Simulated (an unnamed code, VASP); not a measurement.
**AlGaN2 in VASP and in the unnamed code**

File POSCAR:

```
AlGaN2
1.0
    3.3157208543      0.0000000000      0.0000000000
    0.0000000000      3.3157208543      0.0000000000
    0.0000000000      0.0000000000      3.9695854895
Al Ga N
1 1 2
Direct
    0.5000000000      0.5000000000      0.5000000000
    0.0000000000      0.0000000000      0.0000000000
    0.5000000000      0.0000000000      0.7382648100
    0.0000000000      0.5000000000      0.2617351900
```

INCAR.step1

```
  ALGO = Normal
  EDIFF = 1E-5
  ENCUT = 1460
  GGA = PE
  GGA_COMPAT = False
  ISMEAR = 0
  LASPH = True
  LCHARG = False
  LREAL = False
  LWAVE = True
  NBANDS = 21
  NELM = 120
  PREC = Accurate
  SIGMA = 0.05
```

The input INCAR.step2:

```
  ALGO = Normal
  EDIFF = 1E-6
  ENCUT = 1460
  GGA_COMPAT = False
  ISIF = 2
  ISMEAR = 0
  ISTART = 1
  LASPH = True
  LCHARG = False
  LMIXTAU = True
  LREAL = False
  LWAVE = False
  METAGGA = R2SCAN
  NBANDS = 21
  NELM = 120
  PREC = Accurate
  SIGMA = 0.05
```

The input KPOINTS:

```
k-points
0
Gamma
  8 8 6
```

Input for the unnamed code:

```yaml
crystal:
  lattice:
    - [3.3157208543, 0.0, 0.0]
    - [0.0, 3.3157208543, 0.0]
    - [0.0, 0.0, 3.9695854895]
  atoms:
    - { symbol: Al, position: [0.5, 0.5, 0.5] }
    - { symbol: Ga, position: [0.0, 0.0, 0.0] }
    - { symbol: "N", position: [0.5, 0.0, 0.73826481] }
    - { symbol: "N", position: [0.0, 0.5, 0.26173519] }
basis:
  ecutwfc: 500
kpoints:
  mp_grid: { grid: [8, 8, 6] }
hamiltonian:
  xc: r2scan
scf:
  occupations: { method: gaussian, width: 0.05 }
output:
  forces: true
  stress: true
  eigenvalues: true
```

Alike in both runs: task single point; functional r2SCAN; k mesh 8 × 8 × 6; occupations gaussian, width 0.05 eV; no spin polarisation.

|  | VASP | unnamed code |
| --- | --- | --- |
| version | VASP 6.6.1 | unnamed code |
| potentials or method | VASP PAW PBE potentials, release 64 (Al, Ga_d, N_h) | scalar-relativistic, plane waves, PAW |
| plane-wave cutoff (eV) | 1460 | 500 |
| valence electrons in the cell | 26 | 26 |

```tsv
	VASP	unnamed code	unnamed code less VASP
gap on the k mesh at the Fermi level (eV)	3.10	3.10	-0.009
least direct gap on the mesh (eV)	3.10	3.10	-0.009
pressure (GPa)	-2.5	-2.7	-0.23
traceless stress, the component that is largest in VASP (GPa)	10.18	10.20	+0.022
rms of the force components (eV/Å)	0.109	0.077	-0.0317
```

VASP's potentials were made for PBE, not for r2SCAN. Atom by atom the forces differ by 0.032 eV/Å (rms over components).

How long it took:

|  | VASP | unnamed code |
| --- | --- | --- |
| wall time | not given | 4.9 s |
| run on | 1 core | 1 thread |
| processor | Intel Xeon 6975P-C (Granite Rapids) | Intel Xeon 6975P-C (Granite Rapids) |
| launch command | `mpirun -np 1 vasp_std > vasp.out` | `dft run input.yaml --threads 1 --pin off --max-ram 2560MiB --backend cpu --events-out ev --progress --plain --runs-dir out` |

Each time is that of a single run on a shared host, so it is rough. A time includes anything else that the run computed. The unnamed code was a development build.
